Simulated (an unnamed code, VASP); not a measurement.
# Two plane-wave programs on MgSi4N2

```xyz
7
Lattice="-1.7807 3.2980 4.4953 1.7807 -3.2980 4.4953 1.7807 3.2980 -4.4953" Properties=species:S:1:pos:R:3 pbc="T T T"
Mg    0.0000    0.0000    0.0000
Si    1.7807    2.0923    1.6018
Si    0.0000    1.2057    2.8935
Si    0.0000    1.2057    6.0971
Si    1.7807    2.0923   -1.6018
N     0.0000    1.9039    4.4953
N     1.7807    1.3941    0.0000
```

Alike in both runs: functional PBE; k mesh 10 × 10 × 10; occupations gaussian, width 0.1 eV; no spin polarisation.

The unnamed code relaxed the structure, and its values are those at the end. VASP's run is a single point on that final structure, the one shown.

|  | VASP | unnamed code |
| --- | --- | --- |
| version | VASP 6.6.1 | unnamed code |
| potentials or method | VASP PAW PBE potentials, release 64 (Mg, Si, N) | scalar-relativistic, plane waves, PAW |
| plane-wave cutoff (eV) | 520 | 420 |
| valence electrons in the cell | 28 | 36 |

The unnamed code gave:

| Item | Value |
| --- | --- |
| gap on the k mesh at the Fermi level (eV) | none |
| pressure (GPa) | 0.0 |
| rms of the force components (eV/Å) | 0.000 |

**Question.** What did VASP give for the same quantities?

**Answer.** gap on the k mesh at the Fermi level (eV): none; pressure (GPa): -0.2; rms of the force components (eV/Å): 0.005.

A gap of «none» marks a metal or a gap that the smearing closes. VASP's potentials hold 28 valence electrons a cell and the unnamed code's 36, so a difference there can come from the potentials and not from the codes.

Cost of the runs:

|  | unnamed code | VASP |
| --- | --- | --- |
| wall time | 63 s | not given |
| run on | 3 threads | 1 core |
| processor | Arm Neoverse V1 | AMD EPYC 7R13 (Zen 3) |
| launch command | `dft run input.yaml --threads 3 --pin off --max-ram 7680MiB --backend cpu --events-out ev --progress --plain --runs-dir out` | `mpirun -np 1 vasp_std > vasp.out` |

Each time is that of a single run on a shared host, so it is rough. The unnamed code's time covers its whole relaxation, of 6 steps. The unnamed code was a development build. These times show the scale of the cost.
